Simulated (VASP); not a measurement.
The system is Bi3B2.

```
B Bi
1.0
     6.88268    0.00000    0.00000
    -3.44134    5.96058    0.00000
     0.00000    0.00000    3.54489
B Bi
2 3
Direct
  0.66667 0.33333 0.50000
  0.33333 0.66667 0.50000
  0.50000 0.00000 0.00000
  0.00000 0.50000 0.00000
  0.50000 0.50000 0.00000
```

The cell was generated, and may not be a known phase.

| Property | Result |
| --- | --- |
| Program | VASP 6.6.1 |
| Task | relaxation of cell and atoms |
| Functional | PBE |
| Potentials or basis | VASP PAW PBE potentials, release 64 (B, Bi_d) |
| Cutoff | 600 eV |
| k mesh | 6 × 6 × 10 |
| Occupations | gaussian, width 0.1 eV |
| Spin | no spin polarisation |

At the start: pressure -0.1 GPa; volume 29.09 Å³/atom.

Problem. Where does the relaxation end?

Solution. Over 6 steps the energy falls by 6.3 meV/atom and the volume is 28.90 Å³/atom (-0.7 %); space group P6/mmm (No. 191, to 0.1 Å) before and after.

The path:
```csv
step,energy change (eV),largest force (eV/Å),pressure (GPa),volume (Å³)
1,0.0000,0.0000,-0.09,145.43
2,-0.0305,0.0000,-0.17,145.05
3,-0.0311,0.0000,-0.17,144.99
4,-0.0311,0.0000,-0.17,144.98
5,-0.0313,0.0000,0.07,144.31
6,-0.0314,0.0000,0.01,144.48
```

Final structure:
```
CELL_PARAMETERS angstrom
6.79648 0.00000 0.00000
-3.39824 5.88593 0.00000
0.00000 0.00000 3.61172
ATOMIC_POSITIONS crystal
B 0.66667 0.33333 0.50000
B 0.33333 0.66667 0.50000
Bi 0.50000 0.00000 0.00000
Bi 0.00000 0.50000 0.00000
Bi 0.50000 0.50000 0.00000
```

The PBE cell relaxation behind this (5 atoms in its input) needed 19 min on one MPI rank of Intel Xeon 6975P-C (Granite Rapids). The command was `mpirun -np 1 vasp_std > vasp.out`. The host was shared, so the time is rough.
